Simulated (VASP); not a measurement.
# SiO2 (P6_222) in VASP: single point with PBE

Aim: the single point of SiO2 with PBE.

Program: VASP 6.6.1. These are calculated values, not measurements. Logs are shortened: lines on timing, memory, paths and dates and some standing lists are left out, and cuts for length are marked.

### 1 The cell of the first run

Symmetry: P6_222, No. 180, hexagonal system. The conventional cell has a = 4.973 Å, b = 4.973 Å, c = 5.432 Å, α = 90.00°, β = 90.00°, γ = 120.00°. Si (site symmetry 222) has 4 O at 1.58 Å within 2.1 Å. O (site symmetry 2) has 2 Si at 1.58 Å within 2.1 Å.

### 2 Single point, PBE

File INCAR:

```
  PREC = Accurate
  ENCUT = 600
  EDIFF = 1E-6
  ISMEAR = 1
  SIGMA = 0.0156
  LREAL = F
  LASPH = T
  NELM = 120
  ALGO = Normal
  ISIF = 2
  LWAVE = F
  LCHARG = T
  GGA = PE
  LELF = T
  LVHAR = T
  NBANDS = 34
  GGA_COMPAT = F
```

File KPOINTS:

```
Automatic mesh
0
Gamma
  6 6 5
```

File POSCAR:

```
SiO2
1.0
    4.9733370600      0.0000000000      0.0000000000
   -2.4866685300      4.3070404800      0.0000000000
    0.0000000000      0.0000000000      5.4319733300
Si O
3 6
Direct
    0.5000000000      0.0000000000      0.0000000000
    0.5000000000      0.5000000000      0.3333300000
    0.0000000000      0.5000000000      0.6666700000
    0.4157000000      0.2078500000      0.1666700000
    0.2078500000      0.4157000000      0.5000000000
    0.7921500000      0.2078500000      0.8333400000
    0.5843000000      0.7921500000      0.1666700000
    0.7921500000      0.5843000000      0.5000000000
    0.2078500000      0.7921500000      0.8333400000
```

Potentials or basis: VASP PAW PBE potentials, release 64 (Si, O).

Run with:

```
$ cat potpaw_PBE.64/Si/POTCAR potpaw_PBE.64/O/POTCAR > POTCAR
$ mpirun -np 1 vasp_std > vasp.out
```

OUTCAR:

```text
PREC = Accurate
   ENCUT = 600
   EDIFF = 1E-6
   ISMEAR = 1
   LREAL = F
   LASPH = T
   NELM = 120
   ISIF = 2
   GGA = PE

 ion  position               nearest neighbor table
   1  0.500  0.000  0.000-   6 1.58   9 1.58   7 1.58   4 1.58   2 3.08   3 3.08   2 3.08   3 3.08

   2  0.500  0.500  0.333-   4 1.58   7 1.58   5 1.58   8 1.58   1 3.08   1 3.08   3 3.08   3 3.08

   3  0.000  0.500  0.667-   5 1.58   8 1.58   6 1.58   9 1.58   1 3.08   1 3.08   2 3.08   2 3.08

   4  0.416  0.208  0.167-   2 1.58   1 1.58
   5  0.208  0.416  0.500-   2 1.58   3 1.58
   6  0.792  0.208  0.833-   1 1.58   3 1.58
   7  0.584  0.792  0.167-   2 1.58   1 1.58
   8  0.792  0.584  0.500-   2 1.58   3 1.58
   9  0.208  0.792  0.833-   1 1.58   3 1.58

  LATTYP: Found a hexagonal cell.
 ALAT       =     4.9733370600
 C/A-ratio  =     1.0922190200

  Lattice vectors:

 A1 = (   4.9733370600,   0.0000000000,   0.0000000000)
 A2 = (  -2.4866685300,   4.3070404800,   0.0000000000)
 A3 = (   0.0000000000,   0.0000000000,   5.4319733300)

Analysis of symmetry for initial positions (statically):
=====================================================================
 Subroutine PRICEL returns:
 Original cell was already a primitive cell.

 Routine SETGRP: Setting up the symmetry group for a
 hexagonal supercell.

 Subroutine GETGRP returns: Found  2 space group operations
 (whereof  2 operations were pure point group operations)
 out of a pool of 24 trial point group operations.

The static configuration has the point symmetry C_2 .

Analysis of symmetry for dynamics (positions and initial velocities):
=====================================================================
 Subroutine PRICEL returns:
 Original cell was already a primitive cell.

 Routine SETGRP: Setting up the symmetry group for a
 hexagonal supercell.

 Subroutine GETGRP returns: Found  2 space group operations
 (whereof  2 operations were pure point group operations)
 out of a pool of 24 trial point group operations.

The dynamic configuration has the point symmetry C_2 .

 Subroutine INISYM returns: Found  2 space group operations
 (whereof  2 operations are pure point group operations),
 and found     1 'primitive' translations

----------------------------------------------------------------------------------------

                                     Primitive cell

  volume of cell :     116.3548

  direct lattice vectors                    reciprocal lattice vectors
     4.973337060  0.000000000  0.000000000     0.201072235  0.116088995  0.000000000
    -2.486668530  4.307040480  0.000000000     0.000000000  0.232177990  0.000000000
     0.000000000  0.000000000  5.431973330     0.000000000  0.000000000  0.184095160

  length of vectors
     4.973337060  4.973340736  5.431973330     0.232178161  0.232177990  0.184095160

  position of ions in fractional coordinates (direct lattice)
     0.500000000  0.000000000  0.000000000
     0.500000000  0.500000000  0.333330000
     1.000000000  0.500000000  0.666670000
     0.415700000  0.207850000  0.166670000
     0.207850000  0.415700000  0.500000000
     0.792150000  0.207850000  0.833340000
     0.584300000  0.792150000  0.166670000
     0.792150000  0.584300000  0.500000000
     0.207850000  0.792150000  0.833340000

  ion indices of the primitive-cell ions
   primitive index   ion index
                 1           1
                 2           2
                 3           3
                 4           4
                 5           5
                 6           6
                 7           7
                 8           8
                 9           9

----------------------------------------------------------------------------------------

 KPOINTS: Automatic mesh

Automatic generation of k-mesh.
 Grid dimensions read from file:
 generate k-points for:    6    6    5

 Generating k-lattice:

  Cartesian coordinates                     Fractional coordinates (reciprocal lattice)
     0.033512039  0.019348166  0.000000000     0.166666667 -0.000000000  0.000000000
     0.000000000  0.038696332  0.000000000     0.000000000  0.166666667  0.000000000
     0.000000000  0.000000000  0.036819032     0.000000000  0.000000000  0.200000000

  Length of vectors
     0.038696360  0.038696332  0.036819032

  Shift w.r.t. Gamma in fractional coordinates (k-lattice)
     0.000000000  0.000000000  0.000000000

 Subroutine IBZKPT returns following result:
 ===========================================

 Found     60 irreducible k-points:

 Following reciprocal coordinates:
            Coordinates               Weight
  0.000000  0.000000  0.000000      1.000000
  0.166667  0.000000  0.000000      2.000000
  0.000000  0.166667  0.000000      2.000000
 -0.166667  0.166667  0.000000      2.000000
  0.333333  0.000000  0.000000      2.000000
  0.000000  0.333333  0.000000      2.000000
[... 16 lines left out ...]
  0.000000  0.166667  0.200000      4.000000
 -0.166667  0.166667  0.200000      4.000000
 [... further k-points ...]
   k-points           NKPTS =     60   k-points in BZ     NKDIM =     60   number of bands    NBANDS=     34
   number of dos      NEDOS =    301   number of ions     NIONS =      9
   total plane-waves  NPLWV =  76800
   dimension x,y,z NGX =    40 NGY =   40 NGZ =   48
   dimension x,y,z NGXF=    80 NGYF=   80 NGZF=   96
   ions per type =               3   6
   NGX,Y,Z   is equivalent  to a cutoff of  13.37, 13.37, 14.69 a.u.
   NGXF,Y,Z  is equivalent  to a cutoff of  26.74, 26.74, 29.38 a.u.
 SYSTEM =  unknown system
   PREC   = accura    normal or accurate (medium, high low for compatibility)
   ISTART =      0    job   : 0-new  1-cont  2-samecut
   ICHARG =      2    charge: 1-file 2-atom 10-const
   ISPIN  =      1    spin polarized calculation?
   LNONCOLLINEAR =      F non collinear calculations
   LSORBIT =      F    spin-orbit coupling
   LASPH  =      T    aspherical Exc in radial PAW
   ENCUT  =  600.0 eV  44.10 Ry    6.64 a.u.   9.93  9.93 10.85*2*pi/ulx,y,z
   NELM   =    120;   NELMIN=  2; NELMDL= -5     # of ELM steps
   EDIFF  = 0.1E-05   stopping-criterion for ELM
   LREAL  =      F    real-space projection
   EDIFFG = 0.1E-04   stopping-criterion for IOM
   NSW    =      0    number of steps for IOM
   IBRION =     -1    ionic relax: 0-MD 1-quasi-New 2-CG
   NFREE  =      0    steps in history (QN), initial steepest desc. (CG)
   ISIF   =      2    stress and relaxation
   ISYM   =      2    0-nonsym 1-usesym 2-fastsym
   POTIM  = 0.5000    time-step for ionic-motion
   TEBEG  =    0.0;   TEEND  =   0.0 temperature during run
   PSTRESS=    0.0 pullay stress
   NELECT =      48.0000    total number of electrons
   NUPDOWN=      -1.0000    fix difference up-down
   EMIN   =  10.00;   EMAX   =-10.00  energy-range for DOS
   EFERMI =   0.00;   METHOD = LEGACY
   ISMEAR =     1;   SIGMA  =   0.02  broadening in eV -4-tet -1-fermi 0-gaus
   EFERMI_NEDOS =   21; number of points for ismear=-14 and -15
   IALGO  =     38    algorithm
   IMIX   =      4    mixing-type and parameters
     AMIX     =   0.40;   BMIX     =  1.00
     AMIX_MAG =   1.60;   BMIX_MAG =  1.00
  volume/ion in A,a.u.               =      12.93        87.24
  Fermi-wavevector in a.u.,A,eV,Ry     =   1.218691  2.302993 20.207492  1.485209
  Thomas-Fermi vector in A             =   2.353969
   LORBIT       =      0    0 simple, 1 ext, 2 COOP (PROOUT), +10 PAW based schemes
   GGA     = PE    functional components
   LHFCALC =     F    Hartree Fock is set to
   AEXX    =    0.0000 exact exchange contribution
   IVDW    =     0    specifies the selected vdW correction
   LEPSILON=     F    determine dielectric tensor
   LRPA    =     F    only Hartree local field effects (RPA)
 non-spin polarized calculation
 Methfessel and Paxton  Order N= 1 SIGMA  =   0.02
  energy-cutoff  :      600.00
  volume of cell :      116.35
 maximum number of plane-waves:      3906
   NGX = 19   NGY = 19   NGZ = 21

 number of electron      47.9999986 magnetization

 Free energy of the ion-electron system (eV)
  ---------------------------------------------------
  ext. energy  EPLUGINS =         0.00000000
  ---------------------------------------------------
  free energy    TOTEN  =       -70.67397877 eV

  energy without entropy =      -70.67400524  energy(sigma->0) =      -70.67398759

 E-fermi :   0.9384     XC(G=0):  -8.9423

 val. band max:        0.9271150063   @ k =   0.0000   0.0000   0.4000
 cond. band min:       6.9212951046   @ k =   0.0000   0.0000   0.0000
 fundamental gap:      5.9941800983
 Fermi energy:         0.9384042297

 k-point     1 :       0.0000    0.0000    0.0000
  band No.  band energies     occupation
      1     -18.7919      2.00000
      2     -17.2284      2.00000
      3     -17.2283      2.00000
      4     -16.5871      2.00000
      5     -16.5420      2.00000
      6     -16.5419      2.00000
[... 26 lines left out ...]
     33      14.6529      0.00000
     34      14.7306      0.00000

 k-point     2 :       0.1667    0.0000    0.0000
  band No.  band energies     occupation
      1     -18.7128      2.00000
      2     -17.3392      2.00000
      3     -17.2235      2.00000
      4     -16.5849      2.00000
      5     -16.5527      2.00000
      6     -16.5477      2.00000
[... 26 lines left out ...]
     33      14.4519      0.00000
     34      14.6782      0.00000
[... 775 lines left out ...]
     33      13.9030      0.00000
     34      14.1775      0.00000

 k-point    24 :      -0.1667    0.1667    0.2000
  band No.  band energies     occupation
      1     -18.6406      2.00000
      2     -17.7042      2.00000
      3     -16.9215      2.00000
      4     -16.5752      2.00000
      5     -16.5534      2.00000
      6     -16.5502      2.00000
[... 26 lines left out ...]
     33      13.9030      0.00000
     34      14.1780      0.00000

 [... further k-points ...]

------------------------ aborting loop because EDIFF is reached ----------------------------------------

  FORCE on cell =-STRESS in cart. coord.  units (eV):
  Direction    XX          YY          ZZ          XY          YZ          ZX
  --------------------------------------------------------------------------------------
  -------------------------------------------------------------------------------------
  Total       11.6575570     11.6594360     11.8350717      0.0006937      0.0000000      0.0000000
  in kB      160.5216647    160.5475379    162.9659970      0.0095524      0.0000000      0.0000000
  external PRESSURE =     161.3450665 kB  Pullay stress =       0.0000000 kB

 VOLUME and BASIS-vectors are now :
 -----------------------------------------------------------------------------
  energy-cutoff  :      600.00
  volume of cell :      116.35
      direct lattice vectors                 reciprocal lattice vectors
     4.973337060  0.000000000  0.000000000     0.201072235  0.116088995  0.000000000
    -2.486668530  4.307040480  0.000000000     0.000000000  0.232177990  0.000000000
     0.000000000  0.000000000  5.431973330     0.000000000  0.000000000  0.184095160

 POSITION                                       TOTAL-FORCE (eV/Angst)
 -----------------------------------------------------------------------------------
      2.48667      0.00000      0.00000         0.000000      0.000000      0.001301
      1.24333      2.15352      1.81064        -0.000000      0.000000      0.001277
     -1.24333      2.15352      3.62133         0.000000      0.000000     -0.000358
      1.55056      0.89522      0.90535        -0.545641     -0.315908     -0.000638
      0.00000      1.79044      2.71599        -0.000215     -0.630271      0.000277
      3.42277      0.89522      4.52668         0.546457     -0.314428     -0.000748
      0.93611      3.41182      0.90535         0.545641      0.315908     -0.000638
      2.48667      2.51660      2.71599         0.000215      0.630271      0.000277
     -0.93611      3.41182      4.52668        -0.546457      0.314428     -0.000748
 -----------------------------------------------------------------------------------
    total drift:                               -0.000000      0.000000      0.000002

  FREE ENERGIE OF THE ION-ELECTRON SYSTEM (eV)
  ---------------------------------------------------
  free  energy   TOTEN  =       -70.6739787746 eV

  energy  without entropy=      -70.6740052355  energy(sigma->0) =      -70.67398759
```

Wall time 5.4 min (1 thread of Oxide Virtual Turin-like, shared host); peak memory 0.35 GiB.

What came out:

```
Free energy            : -70.6740 eV
Pressure               : 16.1 GPa
Largest force          : 0.630 eV/Å
Band gap on the k mesh : 5.99 eV (least direct gap 6.20 eV)
```

Forces in eV/Å, atoms in the order of the input:
```
Si   0.000  0.000  0.001
Si   0.000  0.000  0.001
Si   0.000  0.000  0.000
O   -0.546 -0.316 -0.001
O    0.000 -0.630  0.000
O    0.546 -0.314 -0.001
O    0.546  0.316 -0.001
O    0.000  0.630  0.000
O   -0.546  0.314 -0.001
```

Stress tensor (GPa, compression positive):
```
16.05  0.00  0.00
 0.00 16.05  0.00
 0.00  0.00 16.30
```

Levels at points of the mesh, in eV from the valence-band top:
| k point | band 20 | band 21 | band 22 | band 23 | band 24 | band 25 | band 26 | band 27 | band 28 | band 29 |
| --- | --- | --- | --- | --- | --- | --- | --- | --- | --- | --- |
| (0.00, 0.00, 0.00) | -1.05 | -1.05 | -0.51 | -0.51 | -0.21 | 5.99 | 9.25 | 9.25 | 9.55 | 9.55 |
| (0.50, 0.00, 0.00) | -1.26 | -1.24 | -1.07 | -0.37 | 0.00 | 8.07 | 8.95 | 9.96 | 9.99 | 10.02 |
| (0.00, 0.50, 0.00) | -1.26 | -1.24 | -1.07 | -0.37 | 0.00 | 8.07 | 8.95 | 9.96 | 9.99 | 10.02 |
| (0.50, 0.50, 0.00) | -1.26 | -1.24 | -1.07 | -0.37 | 0.00 | 8.07 | 8.95 | 9.96 | 9.99 | 10.02 |

Caveat: the cell stands under pressure. Expect the measured gap to be larger: semilocal functionals such as PBE lack the derivative discontinuity.
